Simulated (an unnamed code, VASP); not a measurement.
Li2B2C in VASP and in the unnamed code

Contents of INCAR:

```
PREC = Accurate ; ENCUT = 600
EDIFF = 1E-7 ; ISMEAR = 0
SIGMA = 0.1 ; LREAL = F
LASPH = T ; NELM = 100
ALGO = Normal ; ISIF = 3
LWAVE = F ; LCHARG = F
GGA = PE ; IBRION = 2
NSW = 90 ; EDIFFG = -0.04
```

The input KPOINTS:

```
Automatic mesh
0
Gamma
  6 6 6
```

The input POSCAR:

```
Li2B2C
1.0
   -1.8421885776      1.8421885776      4.4689360227
    1.8421885776     -1.8421885776      4.4689360227
    1.8421885776      1.8421885776     -4.4689360227
Li B C
2 2 1
Direct
    0.2500000000      0.7500000000      0.5000000000
    0.7500000000      0.2500000000      0.5000000000
    0.3711000000      0.3711000000      0.0000000000
    0.6289000000      0.6289000000      0.0000000000
    0.0000000000      0.0000000000      0.0000000000
```

Input for the unnamed code:

```yaml
crystal:
  lattice:
    - [-1.8421885776, 1.8421885776, 4.4689360227]
    - [1.8421885776, -1.8421885776, 4.4689360227]
    - [1.8421885776, 1.8421885776, -4.4689360227]
  atoms:
    - { symbol: Li, position: [0.25, 0.75, 0.5] }
    - { symbol: Li, position: [0.75, 0.25, 0.5] }
    - { symbol: B, position: [0.3711, 0.3711, 0.0] }
    - { symbol: B, position: [0.6289, 0.6289, 0.0] }
    - { symbol: C, position: [0.0, 0.0, 0.0] }
basis:
  ecutwfc: 420
kpoints:
  mp_grid: { grid: [6, 6, 6] }
hamiltonian:
  xc: pbe
scf:
  occupations: { method: gaussian, width: 0.1 }
  lower_state_search: "off"
output:
  forces: true
  stress: true
  eigenvalues: true
relax:
  adjacent_minimum: "off"
  f_tol: 0.04
  max_steps: 70
  cell: { stress_tol: 0.4 }
```

Alike in both runs: task relaxation of cell and atoms; functional PBE; k mesh 6 × 6 × 6; occupations gaussian, width 0.1 eV; no spin polarisation.

|  | VASP | unnamed code |
| --- | --- | --- |
| version | VASP 6.6.1 | unnamed code |
| potentials or method | VASP PAW PBE potentials, release 64 (Li_sv, B, C) | scalar-relativistic, plane waves, PAW |
| plane-wave cutoff (eV) | 600 | 420 |
| valence electrons in the cell | 16 | 16 |

```tsv
	VASP	unnamed code	unnamed code less VASP
gap on the k mesh at the Fermi level, each at its own relaxed structure (eV)	none	none	-
relaxed volume (Å³/atom)	8.30	8.30	+0.001
relaxed length of the cell vector where the two differ most in proportion (Å)	5.381	5.378	-0.0031
```

A gap of «none» marks a metal or a gap that the smearing closes.

The k mesh is coarse, so the values compare programs but aren't converged. Noted on VASP's run: the cutoff is under 1.25 times that of the potentials, so the pressure is a little rough; the volume moved by over 15 %.

Time and hardware:

|  | VASP | unnamed code |
| --- | --- | --- |
| wall time | not given | 33 s |
| run on | 1 core | 1 thread |
| processor | AMD EPYC 7R43 (Zen 3) | Arm Neoverse V1 |
| launch command | `mpirun -np 1 vasp_std > vasp.out` | `dft run input.yaml --threads 1 --pin off --max-ram 2560MiB --backend cpu --events-out ev --progress --plain --runs-dir out` |

Each run was timed once on a host shared with other jobs, which can slow it. The unnamed code's time covers its whole relaxation, of 15 steps. The unnamed code was a development build.
